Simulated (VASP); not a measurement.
# Te (P6_3/mmc) in VASP: notebook

The runs below take Te through single point, relaxation of cell and atoms, with revPBE.

Everything below comes from runs of VASP 6.6.1. Logs are shortened: lines on timing, memory, paths and dates and some standing lists are left out, and cuts for length are marked.

### Step 1. The cell of the first run

Symmetry: P6_3/mmc, No. 194, hexagonal system. The conventional cell has a = 4.111 Å, b = 4.111 Å, c = 4.409 Å, α = 90.00°, β = 90.00°, γ = 120.00°. Te (site symmetry -6m2) has 14 Te at 3.24 to 4.41 Å within 4.5 Å.

This isn't the form of Te at room conditions, which is trigonal, of chains.

### Step 2. Single point, revPBE (32.27 Å³/atom)

INCAR reads:

```
SYSTEM = Te
PREC = Accurate ; ENCUT = 520
EDIFF = 1E-7 ; ISMEAR = -1
SIGMA = 0.1 ; LREAL = .False.
LASPH = .True. ; NELM = 80
ALGO = Normal ; ISIF = 2
LWAVE = .False. ; LCHARG = .False.
GGA = RE ; NBANDS = 13
```

KPOINTS reads:

```
regular mesh
0
Gamma
  10 10 8
  0 0 0
```

POSCAR reads:

```
Te
1.0
    4.1111008439      0.0000000000      0.0000000000
   -2.0555504219      3.5603177684      0.0000000000
    0.0000000000      0.0000000000      4.4091280030
Te
2
Direct
    0.3333333333      0.6666666667      0.2500000000
    0.6666666667      0.3333333333      0.7500000000
```

Potentials or basis: VASP PAW PBE potentials, release 64 (Te).

Launch:

```console
> cat potpaw_PBE.64/Te/POTCAR > POTCAR
> mpirun -np 1 vasp_std > vasp.out
```

OUTCAR:

```text
SYSTEM = Te
   PREC = Accurate
   ENCUT = 520
   EDIFF = 1E-7
   ISMEAR = -1
   LREAL = .False.
   LASPH = .True.
   NELM = 80
   ISIF = 2
   GGA = RE

 ion  position               nearest neighbor table
   1  0.333  0.667  0.250-   2 3.24   2 3.24   2 3.24   2 3.24   2 3.24   2 3.24
   2  0.667  0.333  0.750-   1 3.24   1 3.24   1 3.24   1 3.24   1 3.24   1 3.24

  LATTYP: Found a hexagonal cell.
 ALAT       =     4.1111008439
 C/A-ratio  =     1.0724932738

  Lattice vectors:

 A1 = (   4.1111008439,   0.0000000000,   0.0000000000)
 A2 = (  -2.0555504219,   3.5603177684,   0.0000000000)
 A3 = (   0.0000000000,   0.0000000000,   4.4091280030)

Analysis of symmetry for initial positions (statically):
=====================================================================
 Subroutine PRICEL returns:
 Original cell was already a primitive cell.

 Routine SETGRP: Setting up the symmetry group for a
 hexagonal supercell.

 Subroutine GETGRP returns: Found 24 space group operations
 (whereof 12 operations were pure point group operations)
 out of a pool of 24 trial point group operations.

The static configuration has the point symmetry D_3d.
 The point group associated with its full space group is D_6h.

Analysis of symmetry for dynamics (positions and initial velocities):
=====================================================================
 Subroutine PRICEL returns:
 Original cell was already a primitive cell.

 Routine SETGRP: Setting up the symmetry group for a
 hexagonal supercell.

 Subroutine GETGRP returns: Found 24 space group operations
 (whereof 12 operations were pure point group operations)
 out of a pool of 24 trial point group operations.

The dynamic configuration has the point symmetry D_3d.
 The point group associated with its full space group is D_6h.

 Subroutine INISYM returns: Found 24 space group operations
 (whereof 12 operations are pure point group operations),
 and found     1 'primitive' translations

----------------------------------------------------------------------------------------

                                     Primitive cell

  volume of cell :      64.5356

  direct lattice vectors                    reciprocal lattice vectors
     4.111100844  0.000000000  0.000000000     0.243243851  0.140436903  0.000000000
    -2.055550422  3.560317768  0.000000000     0.000000000  0.280873805  0.000000000
     0.000000000  0.000000000  4.409128003     0.000000000  0.000000000  0.226802216

  length of vectors
     4.111100844  4.111100844  4.409128003     0.280873805  0.280873805  0.226802216

  position of ions in fractional coordinates (direct lattice)
     0.333333333  0.666666667  0.250000000
     0.666666667  0.333333333  0.750000000

  ion indices of the primitive-cell ions
   primitive index   ion index
                 1           1
                 2           2

----------------------------------------------------------------------------------------

 KPOINTS: regular mesh

Automatic generation of k-mesh.
 Grid dimensions read from file:
 generate k-points for:   10   10    8

 Generating k-lattice:

  Cartesian coordinates                     Fractional coordinates (reciprocal lattice)
     0.024324385  0.014043690  0.000000000     0.100000000 -0.000000000  0.000000000
     0.000000000  0.028087381  0.000000000     0.000000000  0.100000000  0.000000000
     0.000000000  0.000000000  0.028350277     0.000000000  0.000000000  0.125000000

  Length of vectors
     0.028087381  0.028087381  0.028350277

  Shift w.r.t. Gamma in fractional coordinates (k-lattice)
     0.000000000  0.000000000  0.000000000

 Subroutine IBZKPT returns following result:
 ===========================================

 Found     70 irreducible k-points:

 Following reciprocal coordinates:
            Coordinates               Weight
  0.000000  0.000000  0.000000      1.000000
  0.100000 -0.000000  0.000000      6.000000
  0.200000 -0.000000  0.000000      6.000000
  0.300000 -0.000000  0.000000      6.000000
  0.400000 -0.000000  0.000000      6.000000
  0.500000 -0.000000  0.000000      3.000000
[... 16 lines left out ...]
  0.300000  0.100000  0.125000     24.000000
  0.400000  0.100000  0.125000     24.000000
 [... further k-points ...]
   k-points           NKPTS =     70   k-points in BZ     NKDIM =     70   number of bands    NBANDS=     13
   number of dos      NEDOS =    301   number of ions     NIONS =      2
   total plane-waves  NPLWV =  36864
   dimension x,y,z NGX =    32 NGY =   32 NGZ =   36
   dimension x,y,z NGXF=    64 NGYF=   64 NGZF=   72
   ions per type =               2
   NGX,Y,Z   is equivalent  to a cutoff of  12.94, 12.94, 13.57 a.u.
   NGXF,Y,Z  is equivalent  to a cutoff of  25.88, 25.88, 27.15 a.u.
 SYSTEM =  Te
   PREC   = accura    normal or accurate (medium, high low for compatibility)
   ISTART =      0    job   : 0-new  1-cont  2-samecut
   ICHARG =      2    charge: 1-file 2-atom 10-const
   ISPIN  =      1    spin polarized calculation?
   LNONCOLLINEAR =      F non collinear calculations
   LSORBIT =      F    spin-orbit coupling
   LASPH  =      T    aspherical Exc in radial PAW
   ENCUT  =  520.0 eV  38.22 Ry    6.18 a.u.   7.64  7.64  8.20*2*pi/ulx,y,z
   NELM   =     80;   NELMIN=  2; NELMDL= -5     # of ELM steps
   EDIFF  = 0.1E-06   stopping-criterion for ELM
   LREAL  =      F    real-space projection
   EDIFFG = 0.1E-05   stopping-criterion for IOM
   NSW    =      0    number of steps for IOM
   IBRION =     -1    ionic relax: 0-MD 1-quasi-New 2-CG
   NFREE  =      0    steps in history (QN), initial steepest desc. (CG)
   ISIF   =      2    stress and relaxation
   ISYM   =      2    0-nonsym 1-usesym 2-fastsym
   POTIM  = 0.5000    time-step for ionic-motion
   TEBEG  =    0.0;   TEEND  =   0.0 temperature during run
   PSTRESS=    0.0 pullay stress
   NELECT =      12.0000    total number of electrons
   NUPDOWN=      -1.0000    fix difference up-down
   EMIN   =  10.00;   EMAX   =-10.00  energy-range for DOS
   EFERMI =   0.00;   METHOD = LEGACY
   ISMEAR =    -1;   SIGMA  =   0.10  broadening in eV -4-tet -1-fermi 0-gaus
   EFERMI_NEDOS =   21; number of points for ismear=-14 and -15
   IALGO  =     38    algorithm
   IMIX   =      4    mixing-type and parameters
     AMIX     =   0.40;   BMIX     =  1.00
     AMIX_MAG =   1.60;   BMIX_MAG =  1.00
  volume/ion in A,a.u.               =      32.27       217.75
  Fermi-wavevector in a.u.,A,eV,Ry     =   0.934405  1.765770 11.879432  0.873114
  Thomas-Fermi vector in A             =   2.061207
   LORBIT       =      0    0 simple, 1 ext, 2 COOP (PROOUT), +10 PAW based schemes
   GGA     = RE    functional components
   LHFCALC =     F    Hartree Fock is set to
   AEXX    =    0.0000 exact exchange contribution
   IVDW    =     0    specifies the selected vdW correction
   LEPSILON=     F    determine dielectric tensor
   LRPA    =     F    only Hartree local field effects (RPA)
 non-spin polarized calculation
  energy-cutoff  :      520.00
  volume of cell :       64.54
 maximum number of plane-waves:      1763
 NGX is ok and might be reduce to    32

 number of electron      12.0000000 magnetization

 Free energy of the ion-electron system (eV)
  ---------------------------------------------------
  ext. energy  EPLUGINS =         0.00000000
  ---------------------------------------------------
  free energy    TOTEN  =        -5.29163070 eV

  energy without entropy =       -5.25325733  energy(sigma->0) =       -5.27244402

 E-fermi :   6.4982     XC(G=0):  -9.3350

 val. band max:        6.4429391487   @ k =   0.2000  -0.0000   0.3750
 cond. band min:       6.5130250415   @ k =   0.2000   0.1000   0.0000
 fundamental gap:      0.0700858928
 Fermi energy:         6.4982398916

 k-point     1 :       0.0000    0.0000    0.0000
  band No.  band energies     occupation
      1      -6.9504      2.00000
      2      -2.1480      2.00000
      3       2.2233      2.00000
      4       4.6348      2.00000
      5       4.6348      2.00000
      6       7.3219      0.00053
      7       7.3219      0.00053
      8       9.6423      0.00000
      9       9.7438      0.00000
     10      12.4026      0.00000
     11      14.3495      0.00000
     12      14.3495      0.00000
     13      15.5575      0.00000

 k-point     2 :       0.1000   -0.0000    0.0000
  band No.  band energies     occupation
      1      -6.8595      2.00000
      2      -2.2419      2.00000
      3       2.3262      2.00000
      4       4.3299      2.00000
      5       4.4331      2.00000
      6       7.0945      0.00513
      7       7.5406      0.00006
      8       9.2778      0.00000
      9      10.1337      0.00000
     10      12.7172      0.00000
     11      14.0215      0.00000
     12      14.3345      0.00000
     13      15.2976      0.00000

 k-point     3 :       0.2000   -0.0000    0.0000
  band No.  band energies     occupation
      1      -6.5926      2.00000
      2      -2.5365      2.00000
      3       2.6286      2.00000
      4       3.7430      2.00000
      5       4.0180      2.00000
      6       6.6008      0.52797
      7       7.9661      0.00000
      8       8.4046      0.00000
      9      10.8361      0.00000
     10      12.5043      0.00000
     11      14.5143      0.00000
     12      14.8306      0.00000
     13      14.9955      0.00000
[... 305 lines left out ...]
 k-point    23 :       0.3000    0.1000    0.1250
  band No.  band energies     occupation
      1      -5.7704      2.00000
      2      -3.4392      2.00000
      3       2.2882      2.00000
      4       3.1071      2.00000
      5       4.7174      2.00000
      6       5.1861      2.00000
      7       7.5436      0.00006
      8       7.8790      0.00000
      9      10.8307      0.00000
     10      13.1465      0.00000
     11      13.9002      0.00000
     12      14.8884      0.00000
     13      16.5077      0.00000

 k-point    24 :       0.4000    0.1000    0.1250
  band No.  band energies     occupation
      1      -5.3164      2.00000
      2      -3.9065      2.00000
      3       2.2126      2.00000
      4       3.1438      2.00000
      5       4.3495      2.00000
      6       5.1168      2.00000
      7       7.3006      0.00066
      8       7.8481      0.00000
      9      10.4421      0.00000
     10      13.0926      0.00000
     11      14.7539      0.00000
     12      15.2200      0.00000
     13      16.7847      0.00000

 [... further k-points ...]

------------------------ aborting loop because EDIFF is reached ----------------------------------------

  FORCE on cell =-STRESS in cart. coord.  units (eV):
  Direction    XX          YY          ZZ          XY          YZ          ZX
  --------------------------------------------------------------------------------------
  -------------------------------------------------------------------------------------
  Total       -0.0223572     -0.0223572     -0.1581333     -0.0000000     -0.0000000      0.0000000
  in kB       -0.5550457     -0.5550457     -3.9258561     -0.0000000     -0.0000000      0.0000000
  external PRESSURE =      -1.6786492 kB  Pullay stress =       0.0000000 kB

 VOLUME and BASIS-vectors are now :
 -----------------------------------------------------------------------------
  energy-cutoff  :      520.00
  volume of cell :       64.54
      direct lattice vectors                 reciprocal lattice vectors
     4.111100844  0.000000000  0.000000000     0.243243851  0.140436903  0.000000000
    -2.055550422  3.560317768  0.000000000     0.000000000  0.280873805  0.000000000
     0.000000000  0.000000000  4.409128003     0.000000000  0.000000000  0.226802216

 POSITION                                       TOTAL-FORCE (eV/Angst)
 -----------------------------------------------------------------------------------
     -0.00000      2.37355      1.10228        -0.000000      0.000000      0.000000
      2.05555      1.18677      3.30685         0.000000     -0.000000      0.000000
 -----------------------------------------------------------------------------------
    total drift:                               -0.000000      0.000000      0.000000

  FREE ENERGIE OF THE ION-ELECTRON SYSTEM (eV)
  ---------------------------------------------------
  free  energy   TOTEN  =        -5.2916307028 eV

  energy  without entropy=       -5.2532573293  energy(sigma->0) =       -5.27244402
```

Wall time 20 s (1 thread of Intel Xeon 6975P-C (Granite Rapids), shared host); peak memory 0.2 GiB.

What came out:

```yaml
Free_energy: -5.2916 eV
Pressure: -0.2 GPa
Band_gap_on_the_k_mesh: zero (bands 6 and 7 overlap by 1.86 eV)
```

Caveat: the PAW data sets were made with another functional, which shifts forces and pressure a little; spin-orbit coupling is left out, which moves the levels of the heavy elements.

[end of part 1 of 2]

The gap in the log of VASP goes by the Fermi energy; the results here count the filled bands.